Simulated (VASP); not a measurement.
**BiPb4: single point with PBE**

BiPb4, a slab with vacuum:

```xyz
5
Lattice="3.5635 0.0000 0.0000 0.0000 5.0395 0.0000 0.0000 0.0000 23.1269" Properties=species:S:1:pos:R:3 pbc="T T T"
Pb    0.0000    0.0000    8.2477
Pb    1.7817    2.5197    9.7564
Pb    1.7817    2.5197   13.3705
Pb    0.0000    0.0000   14.8792
Bi    0.0000    0.0000   11.5635
```

```
Program             : VASP 6.6.1
Task                : single point
Functional          : PBE
Potentials or basis : VASP PAW PBE potentials, release 64 (Pb_d, Bi_d)
Cutoff              : 400 eV
k mesh              : 12 × 8 × 1
Occupations         : fermi-dirac, width 0.1 eV
Spin                : no spin polarisation
```

| Quantity | Value |
| --- | --- |
| Largest force | 0.015 eV/Å |
| Band gap on the k mesh | zero (an odd number of electrons rules out a gap without spin polarisation) |

Forces on the atoms (eV/Å):
```
Pb   0.000  0.000  0.015
Pb   0.000  0.000 -0.002
Pb   0.000  0.000  0.002
Pb   0.000  0.000 -0.015
Bi   0.000  0.000  0.000
```

Levels at points of the mesh, in eV from the Fermi level:
```
           k point  band 32  band 33  band 34  band 35  band 36  band 37  band 38  band 39
(0.00, 0.00, 0.00)    -2.22    -1.77    -0.83     0.16     0.16     1.05     1.49     2.60
(0.50, 0.00, 0.00)    -2.47    -1.58    -1.43    -1.35    -0.44     0.54     0.76     1.35
(0.00, 0.50, 0.00)    -3.35    -1.00    -0.87     0.78     2.13     2.49     2.85     3.76
(0.50, 0.50, 0.00)    -3.94    -2.78    -2.67    -1.61    -1.37    -0.28     0.10     1.45
```

It took 15 min on 1 thread of Oxide Virtual Turin-like Processor, on a shared host, peak memory 0.55 GiB.

Caveat: spin-orbit coupling is left out, which moves the levels of the heavy elements.
